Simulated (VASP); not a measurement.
Write the native input for VASP 6.6.1 that does the following.

```
Task                   : relaxation of cell and atoms
Functional             : PBE
Dispersion             : D3(BJ)
Potentials or basis    : VASP PAW PBE potentials, release 64 (Zn, S)
Cutoff                 : 500 eV
k mesh                 : 10 × 10 × 10
Occupations            : gaussian, width 0.02 eV
Spin                   : no spin polarisation
Dipole correction      : no
Further INCAR settings : ALGO = Normal; EDIFF = 1e-07; IBRION = 2; EDIFFG = -0.002; NSW = 100; ISIF = 3
```

The structure of ZnS lies in POSCAR:

```
ZnS
1.0
    0.0000000000      2.7020000000      2.7020000000
    2.7020000000      0.0000000000      2.7020000000
    2.7020000000      2.7020000000      0.0000000000
Zn S
1 1
Direct
    0.2500000000      0.2500000000      0.2500000000
    0.0000000000      0.0000000000      0.0000000000
```

These files were run (other wordings do the same):

INCAR

```
SYSTEM = ZnS
ALGO     = Normal         ! electronic algorithm
EDIFF    = 1E-7           ! SCF threshold, eV
EDIFFG   = -0.002         ! ionic threshold
ENCUT    = 500            ! plane-wave cutoff, eV
GGA      = PE             ! functional
GGA_COMPAT= .FALSE.      
IBRION   = 2              ! ionic algorithm
ISIF     = 3              ! what is computed and relaxed
ISMEAR   = 0              ! smearing method
IVDW     = 12             ! dispersion correction
LASPH    = .TRUE.         ! aspherical terms in the spheres
LCHARG   = .FALSE.        ! write CHGCAR
LREAL    = .FALSE.        ! projectors in reciprocal space
LWAVE    = .FALSE.        ! write WAVECAR
NELM     = 120            ! most SCF steps
NELMIN   = 4            
NSW      = 100            ! ionic steps
PREC     = Accurate       ! precision mode
SIGMA    = 0.02           ! smearing width, eV
```

KPOINTS

```
k-points
0
G
  10 10 10
  0 0 0
```

Potentials or basis: VASP PAW PBE potentials, release 64 (Zn, S).

The run is started by

```sh
$ cat potpaw_PBE.64/Zn/POTCAR potpaw_PBE.64/S/POTCAR > POTCAR
$ mpirun -np 1 vasp_std > vasp.out
```

It gave:

```yaml
Relaxed_volume: 19.46 Å³/atom
Relaxed_cell: a = 3.804 Å, b = 3.804 Å, c = 3.804 Å, α = 60.00°, β = 60.00°, γ = 60.00°
Space_group_after_relaxing_to_0.1_Å: F-43m (No. 216)
Energy_gained_by_relaxing: 0.9 meV/atom
Ionic_steps: 3
Pressure_after_relaxing: 0.0 GPa
Band_gap_on_the_k_mesh: 2.18 eV
Dispersion_energy_per_atom: -0.313 eV
```

Wall time 53 s on 1 thread of Intel Xeon 8481C, with other jobs on the host, peak memory 0.18 GiB.
